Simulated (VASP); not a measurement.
**NiO2: single point with LDA**

The system is NiO2.

```
Ni O
1.0
     2.84753    0.00000    0.00000
    -1.42376    2.46603    0.00000
     0.00000    0.00000    3.95949
Ni O
1 2
Cartesian
  0.0000 0.0000 1.9797
  1.4238 0.8220 2.7042
  0.0000 1.6440 1.2553
```

This cell differs from its parent crystal: atoms shifted along a free coordinate, c/a of the conventional cell at fixed volume 1.3905.

```json
{
  "Program": "VASP 6.6.1",
  "Task": "single point",
  "Functional": "LDA",
  "Potentials or basis": "VASP PAW LDA potentials, release 64 (Ni_sv_GW, O)",
  "Cutoff": "700 eV",
  "k mesh": "12 × 12 × 6",
  "Occupations": "gaussian, width 0.05 eV",
  "Spin": "no spin polarisation",
  "Dipole correction": "no",
  "Further INCAR settings": "ALGO = Normal; EDIFF = 1e-06; NBANDS = 22"
}
```

- Pressure: 20.3 GPa
- Largest force: 3.223 eV/Å
- Band gap on the k mesh: 0.49 eV (least direct gap 0.93 eV)

Forces in eV/Å, atoms in the order of the input:
```
Ni   0.000  0.000  0.000
O    0.000  0.000  3.223
O    0.000  0.000 -3.223
```

Stress tensor (GPa, compression positive):
```
17.81  0.00  0.00
 0.00 17.81  0.00
 0.00  0.00 25.27
```

Levels at points of the mesh, in eV from the valence-band top:
```tsv
k point	band 13	band 14	band 15	band 16	band 17	band 18
(0.00, 0.00, 0.00)	-1.94	-1.38	-0.27	2.18	2.18	7.46
(0.50, 0.00, 0.00)	-2.44	-2.30	-1.21	1.02	2.33	11.95
(0.00, 0.00, 0.50)	-2.00	-2.00	0.00	2.26	2.26	9.34
(0.50, 0.00, 0.50)	-2.35	-1.35	-1.30	0.99	2.18	10.35
```

It took 100 s on 1 thread of Intel(R) Xeon(R) Platinum 8488C (Sapphire Rapids), on a shared host, peak memory 0.24 GiB.

Caveat: the stress differs along the axes, from 18 to 25 GPa; the run has no spin polarisation; forces of over 1 eV/Å act on the atoms, so gaps and moduli don't describe the material at rest. A k mesh can miss the band edges.
